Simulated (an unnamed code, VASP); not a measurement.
# One calculation of Ca2AsI, two programs

```
Ca As I
1.0
     2.26445    1.30738    7.31855
    -2.26445    1.30738    7.31855
     0.00000   -2.61477    7.31855
Ca As I
2 1 1
Direct
  0.23130 0.23130 0.23130
  0.76870 0.76870 0.76870
  0.50000 0.50000 0.50000
  0.00000 0.00000 0.00000
```

Change from the starting cell: strain +0.030 along x and y, -0.015 along z.

Alike in both runs: task single point; functional r2SCAN; k mesh 6 × 6 × 6; occupations gaussian, width 0.05 eV; no spin polarisation.

|  | VASP | unnamed code |
| --- | --- | --- |
| version | VASP 6.6.1 | unnamed code |
| potentials or method | VASP PAW PBE potentials, release 64 (Ca_sv, As, I) | scalar-relativistic, plane waves, PAW |
| plane-wave cutoff (eV) | 520 | 500 |
| valence electrons in the cell | 32 | 52 |

The unnamed code gave:

| Quantity | Value |
| --- | --- |
| gap on the k mesh at the Fermi level (eV) | 2.00 |
| least direct gap on the mesh (eV) | 2.21 |
| pressure (GPa) | -1.8 |
| traceless stress, the component that is largest in VASP (GPa) | 1.47 |
| rms of the force components (eV/Å) | 0.048 |

Task: What did VASP give for the same quantities?

Result: gap on the k mesh at the Fermi level (eV): 1.99; least direct gap on the mesh (eV): 2.20; pressure (GPa): -1.7; traceless stress, the component that is largest in VASP (GPa): 1.44; rms of the force components (eV/Å): 0.038.

VASP's potentials were made for PBE, not for r2SCAN. Atom by atom the forces differ by 0.010 eV/Å (rms over components). The functional is the same, so the differences come from potentials, cutoffs and numerics. VASP's potentials hold 32 valence electrons a cell and the unnamed code's 52, so a difference there can come from the potentials and not from the codes.

Neither program's run includes spin-orbit coupling.

Cost of the runs:

|  | VASP | unnamed code |
| --- | --- | --- |
| wall time | not given | 18 s |
| run on | 1 core | 1 thread |
| processor | Intel Xeon 6975P-C (Granite Rapids) | Arm Neoverse V1 |
| launch command | `mpirun -np 1 vasp_std > vasp.out` | `dft run input.yaml --threads 1 --pin off --max-ram 2560MiB --backend cpu --events-out ev --progress --plain --runs-dir out` |

Each run was timed once on a shared host, so it is rough. A run may also have computed things that aren't shown. The unnamed code was a development build.
